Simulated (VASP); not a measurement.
Write the native input for VASP 6.6.1 that does the following.

| Property | Result |
| --- | --- |
| Task | single point |
| Functional | LDA |
| Potentials or basis | VASP PAW LDA potentials, release 64 (Be, C) |
| Cutoff | 600 eV |
| k mesh | 12 × 12 × 12 |
| Occupations | gaussian, width 0.01 eV |
| Spin | no spin polarisation |
| Dipole correction | no |
| Further INCAR settings | ALGO = Normal; EDIFF = 1e-06; NBANDS = 12 |

The structure of BeC2 lies in POSCAR:

```
BeC2
1.0
   -1.7058970675      1.7058970675      2.3227912192
    1.7058970675     -1.7058970675      2.3227912192
    1.7058970675      1.7058970675     -2.3227912192
Be C
1 2
Direct
    0.0000000000      0.0000000000      0.0000000000
    0.6340126200      0.6340126200      0.0000000000
    0.3659873800      0.3659873800      0.0000000000
```

These files were run (other wordings do the same):

INCAR

```
SYSTEM = BeC2
PREC = Accurate ; ENCUT = 600
EDIFF = 1E-6 ; ISMEAR = 0
SIGMA = 0.01 ; LREAL = .False.
LASPH = .True. ; NELM = 120
ALGO = Normal ; ISIF = 2
LWAVE = .False. ; LCHARG = .False.
GGA = CA ; NBANDS = 12
GGA_COMPAT = .False.
```

KPOINTS

```
Automatic mesh
0
Gamma
  12 12 12
  0 0 0
```

Potentials or basis: VASP PAW LDA potentials, release 64 (Be, C).

The run is started by

```bash
$ cat potpaw_LDA.64/Be/POTCAR potpaw_LDA.64/C/POTCAR > POTCAR
$ mpirun -np 1 vasp_std > vasp.out
```

It gave:

- Pressure: 4.0 GPa
- Largest force: 0.121 eV/Å
- Band gap on the k mesh: 1.25 eV (least direct gap 2.60 eV)

Caveat: the cell stands under pressure.

It took 48 s on 1 thread of Intel Xeon 8481C, with other jobs on the host, peak memory 0.18 GiB.
